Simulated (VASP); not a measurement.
Here is a VASP 6.6.1 calculation.

Contents of INCAR:

```
PREC = Accurate ; ENCUT = 520
EDIFF = 1E-6 ; ISMEAR = -1
SIGMA = 0.01 ; LREAL = Auto
LASPH = True ; NELM = 120
ALGO = Normal ; ISIF = 2
LWAVE = False ; LCHARG = False
GGA = PE ; NBANDS = 170
NELECT = 296.0 ; GGA_COMPAT = False
```

Contents of KPOINTS:

```
regular mesh
0
Gamma
  1 1 1
```

File POSCAR:

```
In16P16F
1.0
   -5.9082634700      5.9082634700     -5.9082634700
    5.9082634700      5.9082634700      5.9082634700
    5.9082634700     -5.9082634700     -5.9082634700
In P F
16 16 1
Direct
   -0.0000426482      0.0020125640      0.0001476394
   -0.0000641506      0.2614763896      0.7505095332
   -0.0000329969      0.4996941335      0.5122207253
   -0.0000681154      0.7494472884      0.2527275659
    0.2495987197      0.0019211832      0.7504547085
    0.2526085332      0.2501507735      0.5009175465
    0.2496217863      0.4998035550      0.2527750433
    0.2381808105      0.7379747695     -0.0112735422
    0.4977477869     -0.0025113800      0.4979174981
    0.4976583892      0.2471153755      0.2482276306
    0.5021561298      0.4997107877      0.0001326395
    0.5022276426      0.7493960443      0.7505149608
    0.7473299967     -0.0024685989      0.2482471955
    0.7503528104      0.2501860069      0.0031414670
    0.7617452942      0.4997559128      0.7504686971
    0.7503924753      0.7523289609      0.5008618428
   -0.0000027756      0.0040801910      0.7505022450
   -0.0000320683      0.2432520803      0.4940513781
   -0.0000154207      0.4998251309      0.2548596582
   -0.0000495526      0.7562256339      0.0069430427
    0.2499814302     -0.0002414274      0.5004914695
    0.2499416667      0.2497841508      0.2505269321
    0.2563924620      0.4997357277      0.0069647195
    0.2564231794      0.7561551199      0.7504768303
    0.4955848869     -0.0046048168      0.2461575369
    0.4999267555      0.2497032465      0.0004757569
    0.5043487955      0.4997741774      0.7505470022
    0.5000408779      0.7497476594      0.5005315770
    0.7499607367     -0.0002022775      0.0005046798
    0.7434914919      0.2432990774      0.7505113298
    0.7434933026      0.4996864214      0.4939776317
    0.7499142600      0.7497572446      0.2504737402
   -0.0000488035      0.4997348083      0.7505049770
```

Potentials or basis: VASP PAW PBE potentials, release 64 (In_d, P, F).

Command:

```console
$ cat potpaw_PBE.64/In_d/POTCAR potpaw_PBE.64/P/POTCAR potpaw_PBE.64/F/POTCAR > POTCAR
$ mpirun -np 1 vasp_gam > vasp.out
```

**Question.** What does it give for the largest force?

**Answer.** 0.016 eV/Å.

Forces on the atoms (eV/Å):
```
In  -0.007 -0.003 -0.003
In  -0.005  0.002  0.001
In   0.014  0.006  0.005
In  -0.003  0.000  0.000
In  -0.003 -0.004 -0.010
In   0.001 -0.003 -0.003
In  -0.001 -0.001  0.002
In  -0.004  0.009  0.007
In   0.003  0.002 -0.002
In   0.005 -0.003 -0.003
In   0.003  0.000  0.001
In   0.005 -0.002 -0.002
In   0.002 -0.003 -0.004
In  -0.001  0.000 -0.001
In  -0.003  0.008  0.008
In  -0.004 -0.010 -0.004
P    0.000 -0.001  0.000
P   -0.004  0.000  0.000
P    0.001 -0.001 -0.001
P    0.003  0.000  0.000
P    0.000 -0.001  0.000
P    0.000  0.000  0.000
P    0.000  0.001 -0.004
P    0.000  0.004  0.003
P   -0.001  0.000  0.000
P    0.001  0.000  0.000
P   -0.001  0.000  0.000
P    0.001  0.000  0.001
P    0.000  0.000 -0.001
P    0.000 -0.005  0.000
P    0.000  0.002  0.005
P    0.000  0.000  0.000
F   -0.002  0.004  0.004
```

Caveat: the k points lie up to 0.75 Å⁻¹ apart; the cell carries a net charge on a neutralising background, which shifts energy and pressure.

Run time: the PBE single point behind this (33 atoms in its input) needed 5.1 min (wall time) on one MPI rank of Intel Xeon Platinum 8375C (Ice Lake). The host was shared, so the time is rough.
